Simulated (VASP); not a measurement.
Here is a VASP 6.6.1 calculation.

INCAR

```
SYSTEM = Al15N15O
PREC = Accurate
ENCUT = 520
EDIFF = 1E-6
ISMEAR = 0
SIGMA = 0.01
LREAL = Auto
LASPH = .True.
NELM = 200
ALGO = Normal
ISIF = 2
LWAVE = .False.
LCHARG = .True.
ISPIN = 2
MAGMOM = 0 0 0 0 0 0 0 0 0 0 0 0 0 0 0 0 0.01 0.01 0.18 0.26 0 0.01 0 0.25 0 0.01 0 0.01 0 0 0
LORBIT = 11
NUPDOWN = 1.0
GGA = PE
LELF = .True.
LVHAR = .True.
NBANDS = 88
NELECT = 127.0
GGA_COMPAT = .False.
ISYM = -1
```

File KPOINTS:

```
explicit points
1
Reciprocal
  0.25000000   0.25000000   0.25000000 1
```

POSCAR

```
Al15N15O
1.0
    6.2595139128      0.0000000578      0.0000000000
   -3.1297570064      5.4208980350      0.0000000000
    0.0000000000      0.0000000000     10.0348065929
Al O N
15 1 15
Direct
    0.3329488947      0.1674328933      0.2522640480
    0.3287629836      0.1712145416      0.7486265185
    0.1646385985      0.3352904917      0.9978082713
    0.3360141771      0.6666932551      0.2544204827
    0.1691601987      0.8324239754      0.4994491601
    0.3300127175      0.6653614638      0.7467072548
    0.1664138987      0.8351848181      1.0012378006
    0.8330986320      0.1641516285      0.2543819965
    0.6673700674      0.3304450010      0.4994394873
    0.8347143164      0.1700032272      0.7467638790
    0.6647801653      0.3337025127      1.0012861406
    0.8333313193      0.6669881168      0.2503624886
    0.6679116761      0.8318309315      0.5033739700
    0.8324524608      0.6676022811      0.7496321035
    0.6652682389      0.8347848863      0.9990941715
    0.3435809744      0.1566612540      0.4340190927
    0.1680885237      0.3320920374      0.1908152100
    0.3314353097      0.1682107236      0.9413034893
    0.1651021979      0.3350721507      0.7041628271
    0.3536830807      0.7002324813      0.4373866036
    0.1680071557      0.8333513273      0.1908837990
    0.3313139362      0.6719635218      0.9406680014
    0.1672761522      0.8371670734      0.6887553340
    0.7987249189      0.1454107593      0.4371142623
    0.6673000773      0.3328005910      0.1908190412
    0.8279326799      0.1687319694      0.9407675446
    0.6631253417      0.3328582842      0.6887963379
    0.8338896307      0.6660061756      0.4399942237
    0.6692348649      0.8308488398      0.1873099712
    0.8318244775      0.6682198841      0.9398842078
    0.6673576884      0.8325804378      0.6936233154
```

Potentials or basis: VASP PAW PBE potentials, release 64 (Al, O, N).

Command:

```console
$ cat potpaw_PBE.64/Al/POTCAR potpaw_PBE.64/O/POTCAR potpaw_PBE.64/N/POTCAR > POTCAR
$ mpirun -np 1 vasp_std > vasp.out
```

(1) Estimate the largest force.

Answers

(1) 0.025 eV/Å.

Caveat: the cell carries a net charge on a neutralising background, which shifts energy and pressure; the total moment is fixed, so each spin has its own Fermi level and the state may be an excited one.

Cost: the PBE single point behind this (31 atoms in its input) took 2.5 min of wall time on one MPI rank of AMD EPYC 9R45 (Zen 5). The host was shared, so the time is rough.
